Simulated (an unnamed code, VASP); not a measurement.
## Nb3Sn: VASP beside the unnamed code

```
Nb Sn
1.0
     5.24639    0.00000    0.00000
     0.00000    5.24639    0.00000
     0.00000    0.00000    5.24639
Nb Sn
6 2
Direct
  0.25000 0.00000 0.50000
  0.50000 0.75000 0.00000
  0.75000 0.00000 0.50000
  0.50000 0.25000 0.00000
  0.00000 0.50000 0.75000
  0.00000 0.50000 0.25000
  0.00000 0.00000 0.00000
  0.50000 0.50000 0.50000
```

Alike in both runs: task single point; functional PBE; k mesh 6 × 6 × 6; occupations gaussian, width 0.05 eV; no spin polarisation.

|  | VASP | unnamed code |
| --- | --- | --- |
| version | VASP 6.6.1 | unnamed code |
| potentials or method | VASP PAW PBE potentials, release 64 (Nb_sv, Sn_d) | scalar-relativistic, plane waves, PAW |
| plane-wave cutoff (eV) | 590 | 420 |
| valence electrons in the cell | 106 | 106 |

The unnamed code gave:

- gap on the k mesh at the Fermi level (eV): none
- pressure (GPa): 7.2

Question: Which values does VASP return?

Answer: gap on the k mesh at the Fermi level (eV): none; pressure (GPa): 7.0.

A gap of «none» marks a metal or a gap that the smearing closes.

Time and hardware:

- unnamed code: 5.4 s of wall time on 4 threads of an Intel Xeon at 2.5 GHz (Skylake/Cascade Lake), started by `dft run input.yaml --threads 4 --pin off --max-ram 10240MiB --backend cpu --events-out ev --progress --plain --runs-dir out`.

Each time is that of a single run on a shared host, so it is rough. A run may also have computed things that aren't shown. The unnamed code was a development build. These times show the scale of the cost.
